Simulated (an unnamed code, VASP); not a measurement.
Cs3N: VASP beside the unnamed code

```
CELL_PARAMETERS angstrom
6.22243 0.00000 0.00000
-3.11121 5.38878 0.00000
0.00000 0.00000 5.55031
ATOMIC_POSITIONS crystal
Cs 0.33333 0.66667 0.50000
Cs 0.66667 0.33333 0.50000
Cs 0.00000 0.00000 0.00000
N 0.00000 0.00000 0.50000
```

Alike in both runs: functional PBE; k mesh 3 × 3 × 3; occupations gaussian, width 0.15 eV; no spin polarisation.

The unnamed code relaxed the structure, and its values are those at the end. VASP's run is a single point on that final structure, the one shown.

```csv
,VASP,unnamed code
version,VASP 6.6.1,unnamed code
potentials or method,"VASP PAW PBE potentials, release 64 (Cs_sv, N)","scalar-relativistic, plane waves, PAW"
plane-wave cutoff (eV),600,420
valence electrons in the cell,32,32
```

|  | VASP | unnamed code | unnamed code less VASP |
| --- | --- | --- | --- |
| gap on the k mesh at the Fermi level (eV) | none | none | - |
| pressure (GPa) | 0.2 | 0.1 | -0.10 |

A gap of «none» marks a metal or a gap that the smearing closes.

The k mesh is coarse, so the values compare programs but aren't converged. Spin-orbit coupling is off throughout.

How long it took:

- unnamed code: 4.5 s of wall time on 1 thread of an AMD EPYC 9R45 (Zen 5), started by `dft run input.yaml --threads 1 --pin off --max-ram 2560MiB --backend cpu --events-out ev --progress --plain --runs-dir out`.

Each run was timed once on a host shared with other jobs, which can slow it. The unnamed code's time covers its whole relaxation, of 8 steps. The unnamed code was a development build.
